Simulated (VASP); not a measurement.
Set up this calculation in VASP 6.6.1, as the native input.

```yaml
Task: relaxation of cell and atoms
Functional: PBE
Potentials_or_basis: VASP PAW PBE potentials, release 64 (Sc_sv, Al, N)
Cutoff: 600 eV
k_mesh: 6 × 6 × 6
Occupations: gaussian, width 0.1 eV
Spin: no spin polarisation
Dipole_correction: no
Further_INCAR_settings: ALGO = Normal; EDIFF = 1e-07; IBRION = 2; EDIFFG = -0.05; NSW = 100; ISIF = 3
```

The structure of ScAl3N4 lies in POSCAR:

```
ScAl3N4
1.0
   -3.2215000000      0.0000000000      0.0000000000
    0.0000000000      5.5798016766      0.0000000000
    1.6107500000     -2.7899008383     -5.0615000000
Sc Al N
1 3 4
Direct
    0.0000000000      0.3333333300      0.0000000000
    0.5000000000      0.8333333300      0.0000000000
    0.7500000000      0.4166666700      0.5000000000
    0.2500000000      0.9166666700      0.5000000000
    0.8090000000      0.1423333300      0.6180000000
    0.3090000000      0.6423333300      0.6180000000
    0.5590000000      0.2256666700      0.1180000000
    0.0590000000      0.7256666700      0.1180000000
```

The input as run:

INCAR

```
SYSTEM = ScAl3N4
  ALGO = Normal
  EDIFF = 1E-7
  EDIFFG = -0.05
  ENCUT = 600
  GGA = PE
  IBRION = 2
  ISIF = 3
  ISMEAR = 0
  LASPH = .True.
  LCHARG = .False.
  LREAL = .False.
  LWAVE = .False.
  NELM = 80
  NSW = 100
  PREC = Accurate
  SIGMA = 0.1
```

KPOINTS

```
k-points
0
Gamma
  6 6 6
  0 0 0
```

Potentials or basis: VASP PAW PBE potentials, release 64 (Sc_sv, Al, N).

Command:

```sh
$ cat potpaw_PBE.64/Sc_sv/POTCAR potpaw_PBE.64/Al/POTCAR potpaw_PBE.64/N/POTCAR > POTCAR
$ mpirun -np 1 vasp_std > vasp.out
```

It gave:

```json
{
 "Relaxed volume": "11.57 Å³/atom",
 "Relaxed cell": "a = 3.222 Å, b = 5.628 Å, c = 6.046 Å, α = 117.70°, β = 105.45°, γ = 90.00°",
 "Space group after relaxing (to 0.1 Å)": "Cm (No. 8)",
 "Energy gained by relaxing": "74.4 meV/atom",
 "Ionic steps": "10",
 "Pressure after relaxing": "0.1 GPa",
 "Largest force after relaxing": "0.048 eV/Å",
 "Band gap on the k mesh": "3.61 eV (least direct gap 3.73 eV)"
}
```

Caveat: the relaxation stopped at a loose force limit of 0.05 eV/Å, so its end isn't a converged minimum.

Run time: 18 min on 1 thread of Intel(R) Xeon(R) Platinum 8488C (Sapphire Rapids) (shared host), peak memory 0.37 GiB.
